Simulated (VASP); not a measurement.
Here is a VASP 6.6.1 calculation.

File INCAR:

```
SYSTEM = Sr3Ta
PREC = Accurate ; ENCUT = 500
EDIFF = 1E-6 ; ISMEAR = 0
SIGMA = 0.1 ; LREAL = .False.
LASPH = .True. ; NELM = 120
ALGO = Normal ; ISIF = 2
LWAVE = .False. ; LCHARG = .False.
GGA = PE ; NBANDS = 51
GGA_COMPAT = .False.
```

KPOINTS

```
regular mesh
0
Gamma
  3 3 4
  0 0 0
```

File POSCAR:

```
Sr3Ta
1.0
    6.9381166473      0.0000000000      0.0000000000
   -3.4690583236      6.0085852710      0.0000000000
    0.0000000000      0.0000000000      5.5689091075
Sr Ta
6 2
Direct
    0.8330000000      0.6660000000      0.2500000000
    0.1670000000      0.8330000000      0.7500000000
    0.3340000000      0.1670000000      0.2500000000
    0.1670000000      0.3340000000      0.7500000000
    0.8330000000      0.1670000000      0.2500000000
    0.6660000000      0.8330000000      0.7500000000
    0.3333333333      0.6666666667      0.2500000000
    0.6666666667      0.3333333333      0.7500000000
```

Potentials or basis: VASP PAW PBE potentials, release 64 (Sr_sv, Ta_pv).

Run with:

```console
$ cat potpaw_PBE.64/Sr_sv/POTCAR potpaw_PBE.64/Ta_pv/POTCAR > POTCAR
$ mpirun -np 1 vasp_std > vasp.out
```

Q: Estimate the largest force.

A: 0.805 eV/Å.

Q: What does it give for the band gap on the k mesh?

A: Zero (bands 41 and 42 overlap by 0.34 eV).

Q: What does it give for the pressure?

A: 8.4 GPa.

Forces in eV/Å, atoms in the order of the input:
```
Sr   0.000 -0.805  0.000
Sr   0.697 -0.402  0.000
Sr   0.697  0.402  0.000
Sr   0.000  0.805  0.000
Sr  -0.697  0.402  0.000
Sr  -0.697 -0.402  0.000
Ta   0.000  0.000  0.000
Ta   0.000  0.000  0.000
```

Caveat: the cell stands under pressure; spin-orbit coupling is left out, which moves the levels of the heavy elements.

Run time: the PBE single point behind this (8 atoms in its input) took 3 min (wall time) on one MPI rank of Intel Xeon 8481C. The host was shared with other jobs, which can slow a run.
